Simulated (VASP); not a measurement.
# CmN2 (P-3m1) in VASP: notebook, part 2 of 2

VASP 6.6.1. Earlier steps stand in the parts before.

## Step 3: Single point, PBEsol, collinear spin (25.21 Å³/atom)

This run uses another cell than the first one.

The input, INCAR:

```
PREC = Accurate
ENCUT = 520
EDIFF = 1E-7
ISMEAR = 0
SIGMA = 0.05
LREAL = False
LASPH = True
NELM = 150
ALGO = Normal
ISIF = 2
LWAVE = False
LCHARG = False
ISPIN = 2
MAGMOM = 5.03 0 0
LORBIT = 11
LMAXMIX = 6
GGA = PS
NBANDS = 25
```

The input, KPOINTS:

```
Automatic mesh
0
Gamma
  10 10 4
```

The input, POSCAR:

```
CmN2
1.0
    3.4400278776      0.0000000000      0.0000000000
   -1.7200139388      2.9791515317      0.0000000000
    0.0000000000      0.0000000000      7.3788719990
Cm N
1 2
Direct
    0.0000000000      0.0000000000      0.0000000000
    0.3333333333      0.6666666667      0.1150128556
    0.6666666667      0.3333333333      0.8849871444
```

Potentials or basis: VASP PAW PBE potentials, release 64 (Cm, N).

On the command line:

```bash
$ cat potpaw_PBE.64/Cm/POTCAR potpaw_PBE.64/N/POTCAR > POTCAR
$ mpirun -np 1 vasp_std > vasp.out
```

OUTCAR:

```text
PREC = Accurate
   ENCUT = 520
   EDIFF = 1E-7
   ISMEAR = 0
   LREAL = False
   LASPH = True
   NELM = 150
   ISIF = 2
   ISPIN = 2
   LORBIT = 11
   GGA = PS

 ion  position               nearest neighbor table
   1  0.000  0.000  0.000-   2 2.16   3 2.16   2 2.16   3 2.16   3 2.16   2 2.16
   2  0.333  0.667  0.115-   1 2.16   1 2.16   1 2.16
   3  0.667  0.333  0.885-   1 2.16   1 2.16   1 2.16

  LATTYP: Found a hexagonal cell.
 ALAT       =     3.4400278776
 C/A-ratio  =     2.1450035469

  Lattice vectors:

 A1 = (   3.4400278776,   0.0000000000,   0.0000000000)
 A2 = (  -1.7200139388,   2.9791515317,   0.0000000000)
 A3 = (   0.0000000000,   0.0000000000,   7.3788719990)

Analysis of symmetry for initial positions (statically):
=====================================================================
 Subroutine PRICEL returns:
 Original cell was already a primitive cell.

 Routine SETGRP: Setting up the symmetry group for a
 hexagonal supercell.

[... 872 lines left out ...]
      3     -16.7455      1.00000
      4     -16.7455      1.00000
      5     -13.1574      1.00000
      6      -9.7042      1.00000
[... 661 lines left out ...]
     24      10.5815      0.00000
     25      12.1660      0.00000

 [... further k-points ...]
[... 5 lines left out ...]
  --------------------------------------------------------------------------------------
  -------------------------------------------------------------------------------------
  Total       -0.1030742     -0.1030742     -0.0279704      0.0000000      0.0000000      0.0000000
  in kB       -2.1838165     -2.1838165     -0.5926033      0.0000000      0.0000000      0.0000000
  external PRESSURE =      -1.6534121 kB  Pullay stress =       0.0000000 kB

 VOLUME and BASIS-vectors are now :
 -----------------------------------------------------------------------------
  energy-cutoff  :      520.00
  volume of cell :       75.62
      direct lattice vectors                 reciprocal lattice vectors
     3.440027878  0.000000000  0.000000000     0.290695319  0.167833020  0.000000000
    -1.720013939  2.979151532  0.000000000     0.000000000  0.335666041  0.000000000
     0.000000000  0.000000000  7.378871999     0.000000000  0.000000000  0.135522069

 POSITION                                       TOTAL-FORCE (eV/Angst)
 -----------------------------------------------------------------------------------
      0.00000      0.00000      0.00000         0.000000      0.000000      0.000000
     -0.00000      1.98610      0.84867        -0.000000      0.000000      0.018269
      1.72001      0.99305      6.53021         0.000000      0.000000     -0.018269
 -----------------------------------------------------------------------------------
    total drift:                               -0.000000      0.000000      0.000000

  FREE ENERGIE OF THE ION-ELECTRON SYSTEM (eV)
  ---------------------------------------------------
  free  energy   TOTEN  =       -35.7065320871 eV

  energy  without entropy=      -35.7065311669  energy(sigma->0) =      -35.70653163

 total charge

# of ion       s       p       d       f       tot
--------------------------------------------------
    1        2.225   6.292   1.419   7.046  16.983
    2        1.308   2.319   0.000   0.000   3.627
    3        1.308   2.319   0.000   0.000   3.627
--------------------------------------------------
tot          4.841  10.930   1.419   7.046  24.237

 magnetization (x)

# of ion       s       p       d       f       tot
--------------------------------------------------
    1        0.019  -0.122   0.082   4.971   4.950
    2       -0.016  -0.401   0.000   0.000  -0.418
    3       -0.016  -0.401   0.000   0.000  -0.418
--------------------------------------------------
tot         -0.014  -0.924   0.082   4.971   4.114
```

OSZICAR:

```text
N       E                     dE             d eps       ncg     rms          rms(c)
DAV:   1     0.252201646733E+03    0.25220E+03   -0.12497E+04  5000   0.128E+03
DAV:   2     0.114775299430E+02   -0.24072E+03   -0.21568E+03  6066   0.321E+02
DAV:   3    -0.342099338880E+02   -0.45687E+02   -0.43547E+02  5971   0.130E+02
[... 13 lines left out ...]
DAV:  17    -0.357065269644E+02   -0.21743E-04   -0.19793E-05  6079   0.328E-02    0.220E-02
DAV:  18    -0.357065311111E+02   -0.41466E-05   -0.10620E-05  5152   0.221E-02    0.241E-02
DAV:  19    -0.357065321666E+02   -0.10555E-05   -0.29020E-06  6181   0.154E-02    0.141E-02
DAV:  20    -0.357065320466E+02    0.11996E-06   -0.48475E-07  5668   0.622E-03    0.593E-03
DAV:  21    -0.357065320871E+02   -0.40482E-07   -0.99347E-08  4013   0.258E-03
   1 F= -.35706532E+02 E0= -.35706532E+02  d E =-.920152E-06  mag=     4.0000
```

stdout:

```text
POSCAR found type information on POSCAR CmN
 POSCAR found :  2 types and       3 ions
 scaLAPACK will be used
 -----------------------------------------------------------------------------
|                                                                             |
|                                                                             |
|     You enforced a specific xc type in the INCAR file but a different       |
|     I HOPE YOU KNOW WHAT YOU ARE DOING!                                     |
|                                                                             |
 -----------------------------------------------------------------------------

 LDA part: xc-table for (Slater+PW92), standard interpolation
 POSCAR, INCAR and KPOINTS ok, starting setup
 FFT: planning ... GRIDC
 FFT: planning ... GRID_SOFT
 FFT: planning ... GRID
 WAVECAR not read
 entering main loop
```

It took 4.3 min on 1 thread of Intel Xeon Platinum 8488C (Sapphire Rapids), shared host; peak memory 0.34 GiB.

What came out:

```yaml
Free_energy: -35.7065 eV
Pressure: -0.2 GPa
Largest_force: 0.018 eV/Å
Band_gap_on_the_k_mesh: 0.28 eV (least direct gap 0.35 eV)
Net_moment: 4.00 μB per cell
Site_moments: Cm +4.95; N -0.42 μB
Valence_electrons_inside_the_program's_atomic_spheres: Cm 16.98; N 3.63
```

Forces in eV/Å, atoms in the order of the input:
```
Cm   0.000  0.000  0.000
N    0.000  0.000  0.018
N    0.000  0.000 -0.018
```

Stress tensor (GPa, compression positive):
```
-0.22  0.00  0.00
 0.00 -0.22  0.00
 0.00  0.00 -0.06
```

Caveat: the magnetic or orbital state may not be the lowest; the PAW data sets were made with another functional, which shifts forces and pressure a little; spin-orbit coupling is left out, which moves the levels of the heavy elements.
